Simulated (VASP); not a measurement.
# PbS2 (Fm-3m) in VASP: further runs, part 3 of 3

VASP 6.6.1. Earlier steps stand in the parts before.

### 6 Single point, PBE (25.48 Å³/atom)

This run uses another cell than the first one, of 25.48 Å³/atom.

INCAR reads:

```
SYSTEM = PbS2
  PREC = Accurate
  ENCUT = 500
  EDIFF = 1E-6
  ISMEAR = 0
  SIGMA = 0.05
  LREAL = .False.
  LASPH = .True.
  NELM = 120
  ALGO = Normal
  ISIF = 2
  LWAVE = .False.
  LCHARG = .True.
  GGA = PE
  LELF = .True.
  LVHAR = .True.
  NBANDS = 20
  GGA_COMPAT = .False.
```

KPOINTS reads:

```
regular mesh
0
Gamma
  10 10 10
  0 0 0
```

POSCAR reads:

```
PbS2
1.0
    0.0000000000      3.3682570636      3.3682570636
    3.3682570636      0.0000000000      3.3682570636
    3.3682570636      3.3682570636      0.0000000000
Pb S
1 2
Direct
    0.0000000000      0.0000000000      0.0000000000
    0.2500000000      0.2500000000      0.2500000000
    0.7500000000      0.7500000000      0.7500000000
```

Potentials or basis: VASP PAW PBE potentials, release 64 (Pb_d, S).

The run is started by

```bash
$ cat potpaw_PBE.64/Pb_d/POTCAR potpaw_PBE.64/S/POTCAR > POTCAR
$ mpirun -np 1 vasp_std > vasp.out
```

OUTCAR:

```text
SYSTEM = PbS2
   PREC = Accurate
   ENCUT = 500
   EDIFF = 1E-6
   ISMEAR = 0
   LREAL = .False.
   LASPH = .True.
   NELM = 120
   ISIF = 2
   GGA = PE

 ion  position               nearest neighbor table
   1  0.000  0.000  0.000-   3 2.92   3 2.92   3 2.92   2 2.92   3 2.92   2 2.92   2 2.92   2 2.92

   2  0.250  0.250  0.250-   1 2.92   1 2.92   1 2.92   1 2.92
   3  0.750  0.750  0.750-   1 2.92   1 2.92   1 2.92   1 2.92

  LATTYP: Found a face centered cubic cell.
 ALAT       =     6.7365141272

  Lattice vectors:

 A1 = (   0.0000000000,   3.3682570636,   3.3682570636)
 A2 = (   3.3682570636,   0.0000000000,   3.3682570636)
 A3 = (   3.3682570636,   3.3682570636,   0.0000000000)

Analysis of symmetry for initial positions (statically):
=====================================================================
 Subroutine PRICEL returns:
 Original cell was already a primitive cell.

 Routine SETGRP: Setting up the symmetry group for a
 face centered cubic supercell.

 Subroutine GETGRP returns: Found 48 space group operations
 (whereof 48 operations were pure point group operations)
 out of a pool of 48 trial point group operations.

The static configuration has the point symmetry O_h .

Analysis of symmetry for dynamics (positions and initial velocities):
=====================================================================
 Subroutine PRICEL returns:
 Original cell was already a primitive cell.

 Routine SETGRP: Setting up the symmetry group for a
 face centered cubic supercell.

 Subroutine GETGRP returns: Found 48 space group operations
 (whereof 48 operations were pure point group operations)
 out of a pool of 48 trial point group operations.

The dynamic configuration has the point symmetry O_h .

 Subroutine INISYM returns: Found 48 space group operations
 (whereof 48 operations are pure point group operations),
 and found     1 'primitive' translations

----------------------------------------------------------------------------------------

                                     Primitive cell

  volume of cell :      76.4268

  direct lattice vectors                    reciprocal lattice vectors
     0.000000000  3.368257064  3.368257064    -0.148444727  0.148444727  0.148444727
     3.368257064  0.000000000  3.368257064     0.148444727 -0.148444727  0.148444727
     3.368257064  3.368257064  0.000000000     0.148444727  0.148444727 -0.148444727

  length of vectors
     4.763434821  4.763434821  4.763434821     0.257113809  0.257113809  0.257113809

  position of ions in fractional coordinates (direct lattice)
     0.000000000  0.000000000  0.000000000
     0.250000000  0.250000000  0.250000000
     0.750000000  0.750000000  0.750000000

  ion indices of the primitive-cell ions
   primitive index   ion index
                 1           1
                 2           2
                 3           3

----------------------------------------------------------------------------------------

 KPOINTS: regular mesh

Automatic generation of k-mesh.
 Grid dimensions read from file:
 generate k-points for:   10   10   10

 Generating k-lattice:

  Cartesian coordinates                     Fractional coordinates (reciprocal lattice)
    -0.014844473  0.014844473  0.014844473     0.100000000  0.000000000  0.000000000
     0.014844473 -0.014844473  0.014844473     0.000000000  0.100000000  0.000000000
     0.014844473  0.014844473 -0.014844473     0.000000000  0.000000000  0.100000000

  Length of vectors
     0.025711381  0.025711381  0.025711381

  Shift w.r.t. Gamma in fractional coordinates (k-lattice)
     0.000000000  0.000000000  0.000000000

 Subroutine IBZKPT returns following result:
 ===========================================

 Found     47 irreducible k-points:

 Following reciprocal coordinates:
            Coordinates               Weight
  0.000000  0.000000  0.000000      1.000000
  0.100000  0.000000  0.000000      8.000000
  0.200000  0.000000  0.000000      8.000000
  0.300000  0.000000  0.000000      8.000000
  0.400000  0.000000  0.000000      8.000000
  0.500000  0.000000  0.000000      4.000000
[... 16 lines left out ...]
  0.300000  0.300000  0.000000      6.000000
  0.400000  0.300000  0.000000     24.000000
 [... further k-points ...]
   k-points           NKPTS =     47   k-points in BZ     NKDIM =     47   number of bands    NBANDS=     20
   number of dos      NEDOS =    301   number of ions     NIONS =      3
   total plane-waves  NPLWV =  46656
   dimension x,y,z NGX =    36 NGY =   36 NGZ =   36
   dimension x,y,z NGXF=    72 NGYF=   72 NGZF=   72
   ions per type =               1   2
   NGX,Y,Z   is equivalent  to a cutoff of  12.56, 12.56, 12.56 a.u.
   NGXF,Y,Z  is equivalent  to a cutoff of  25.13, 25.13, 25.13 a.u.
 SYSTEM =  PbS2
   PREC   = accura    normal or accurate (medium, high low for compatibility)
   ISTART =      0    job   : 0-new  1-cont  2-samecut
   ICHARG =      2    charge: 1-file 2-atom 10-const
   ISPIN  =      1    spin polarized calculation?
   LNONCOLLINEAR =      F non collinear calculations
   LSORBIT =      F    spin-orbit coupling
   LASPH  =      T    aspherical Exc in radial PAW
   ENCUT  =  500.0 eV  36.75 Ry    6.06 a.u.   8.68  8.68  8.68*2*pi/ulx,y,z
   NELM   =    120;   NELMIN=  2; NELMDL= -5     # of ELM steps
   EDIFF  = 0.1E-05   stopping-criterion for ELM
   LREAL  =      F    real-space projection
   EDIFFG = 0.1E-04   stopping-criterion for IOM
   NSW    =      0    number of steps for IOM
   IBRION =     -1    ionic relax: 0-MD 1-quasi-New 2-CG
   NFREE  =      0    steps in history (QN), initial steepest desc. (CG)
   ISIF   =      2    stress and relaxation
   ISYM   =      2    0-nonsym 1-usesym 2-fastsym
   POTIM  = 0.5000    time-step for ionic-motion
   TEBEG  =    0.0;   TEEND  =   0.0 temperature during run
   PSTRESS=    0.0 pullay stress
   NELECT =      26.0000    total number of electrons
   NUPDOWN=      -1.0000    fix difference up-down
   EMIN   =  10.00;   EMAX   =-10.00  energy-range for DOS
   EFERMI =   0.00;   METHOD = LEGACY
   ISMEAR =     0;   SIGMA  =   0.05  broadening in eV -4-tet -1-fermi 0-gaus
   EFERMI_NEDOS =   21; number of points for ismear=-14 and -15
   IALGO  =     38    algorithm
   IMIX   =      4    mixing-type and parameters
     AMIX     =   0.40;   BMIX     =  1.00
     AMIX_MAG =   1.60;   BMIX_MAG =  1.00
  volume/ion in A,a.u.               =      25.48       171.92
  Fermi-wavevector in a.u.,A,eV,Ry     =   1.142836  2.159648 17.770229  1.306075
  Thomas-Fermi vector in A             =   2.279533
   LORBIT       =      0    0 simple, 1 ext, 2 COOP (PROOUT), +10 PAW based schemes
   GGA     = PE    functional components
   LHFCALC =     F    Hartree Fock is set to
   AEXX    =    0.0000 exact exchange contribution
   IVDW    =     0    specifies the selected vdW correction
   LEPSILON=     F    determine dielectric tensor
   LRPA    =     F    only Hartree local field effects (RPA)
 non-spin polarized calculation
 Gauss-broadening in eV      SIGMA  =   0.05
  energy-cutoff  :      500.00
  volume of cell :       76.43
 maximum number of plane-waves:      1964
   NGX = 17   NGY = 17   NGZ = 17

 number of electron      26.0000003 magnetization

 Free energy of the ion-electron system (eV)
  ---------------------------------------------------
  ext. energy  EPLUGINS =         0.00000000
  ---------------------------------------------------
  free energy    TOTEN  =       -10.91283185 eV

  energy without entropy =      -10.90794167  energy(sigma->0) =      -10.91038676

 E-fermi :   4.0878     XC(G=0):  -9.3408

 val. band max:        4.0434500110   @ k =  -0.4000   0.4000   0.2000
 cond. band min:       4.0957863823   @ k =   0.5000   0.3000   0.1000
 fundamental gap:      0.0523363713
 Fermi energy:         4.0878057874

 k-point     1 :       0.0000    0.0000    0.0000
  band No.  band energies     occupation
      1     -12.0230      2.00000
      2     -12.0230      2.00000
      3     -12.0230      2.00000
      4     -11.9711      2.00000
      5     -11.9711      2.00000
      6      -9.2189      2.00000
[... 12 lines left out ...]
     19      11.2047      0.00000
[... 513 lines left out ...]
      4     -11.9780      2.00000
      5     -11.9641      2.00000
      6      -8.2493      2.00000
[... 12 lines left out ...]
     19      12.0987      0.00000
     20      14.2992      0.00000

 [... further k-points ...]

------------------------ aborting loop because EDIFF is reached ----------------------------------------

  FORCE on cell =-STRESS in cart. coord.  units (eV):
  Direction    XX          YY          ZZ          XY          YZ          ZX
  --------------------------------------------------------------------------------------
  -------------------------------------------------------------------------------------
  Total        0.4342358      0.4342358      0.4342358     -0.0000000      0.0000000      0.0000000
  in kB        9.1031262      9.1031262      9.1031262     -0.0000000      0.0000000      0.0000000
  external PRESSURE =       9.1031262 kB  Pullay stress =       0.0000000 kB

 VOLUME and BASIS-vectors are now :
 -----------------------------------------------------------------------------
  energy-cutoff  :      500.00
  volume of cell :       76.43
      direct lattice vectors                 reciprocal lattice vectors
     0.000000000  3.368257064  3.368257064    -0.148444727  0.148444727  0.148444727
     3.368257064  0.000000000  3.368257064     0.148444727 -0.148444727  0.148444727
     3.368257064  3.368257064  0.000000000     0.148444727  0.148444727 -0.148444727

 POSITION                                       TOTAL-FORCE (eV/Angst)
 -----------------------------------------------------------------------------------
      0.00000      0.00000      0.00000         0.000000     -0.000000      0.000000
      1.68413      1.68413      1.68413        -0.000000     -0.000000     -0.000000
      5.05239      5.05239      5.05239         0.000000      0.000000      0.000000
 -----------------------------------------------------------------------------------
    total drift:                               -0.000000      0.000000      0.000000

  FREE ENERGIE OF THE ION-ELECTRON SYSTEM (eV)
  ---------------------------------------------------
  free  energy   TOTEN  =       -10.9128318504 eV

  energy  without entropy=      -10.9079416749  energy(sigma->0) =      -10.91038676
```

stdout:

```text
POSCAR found type information on POSCAR PbS
 POSCAR found :  2 types and       3 ions
 scaLAPACK will be used
 LDA part: xc-table for (Slater+PW92), standard interpolation
 POSCAR, INCAR and KPOINTS ok, starting setup
 FFT: planning ... GRIDC
 FFT: planning ... GRID_SOFT
 FFT: planning ... GRID
 WAVECAR not read
 entering main loop
```

Run time: 1.8 min. Hardware: 1 thread of Intel Xeon 8259CL, shared host; peak memory 0.23 GiB.

Results:

```
Free energy            : -10.9128 eV
Pressure               : 0.9 GPa
Band gap on the k mesh : zero (bands 13 and 14 overlap by 1.30 eV)
```

Levels at points of the mesh, in eV from the Fermi level:
```csv
k point,band 9,band 10,band 11,band 12,band 13,band 14,band 15,band 16,band 17,band 18
"(0.00, 0.00, 0.00)",-2.19,-2.19,-2.19,-1.04,-1.04,-1.04,2.80,2.80,2.80,7.12
"(0.50, 0.00, 0.00)",-2.58,-2.58,-2.44,-1.52,-1.52,0.74,4.87,4.87,6.05,7.77
"(0.50, 0.50, 0.00)",-3.92,-3.92,-1.00,0.20,0.20,0.45,3.64,6.31,6.31,6.99
```

Caveat: spin-orbit coupling is left out, which moves the levels of the heavy elements.

### 7 Overview

| cell | gap on the mesh (eV) | pressure (GPa) |
| --- | --- | --- |
| a = 4.419 Å, angles 60.0°, 3 atoms | none | 19.7 |
| a = 4.590 Å, angles 60.0°, 3 atoms | none | 8.1 |
| a = 4.706 Å, angles 60.0°, 3 atoms | none | 2.8 |
| a = 4.731 Å, angles 60.0°, 3 atoms | none | 2.0 |
| a = 4.763 Å, angles 60.0°, 3 atoms | none | 0.9 |

Alike in all rows: task single point; level PBE; potentials or basis VASP PAW PBE potentials, release 64 (Pb_d, S); no spin polarisation; k mesh 10 × 10 × 10; cutoff (eV) 500; smearing gaussian 0.05 eV.

Caveats: spin-orbit coupling is left out, which moves the levels of the heavy elements; the cell stands under pressure (at least some runs).

Total energies depend on the potentials used, so only differences within one code and one set of settings carry meaning.

The gap in the log of VASP goes by the Fermi energy; the results here count the filled bands.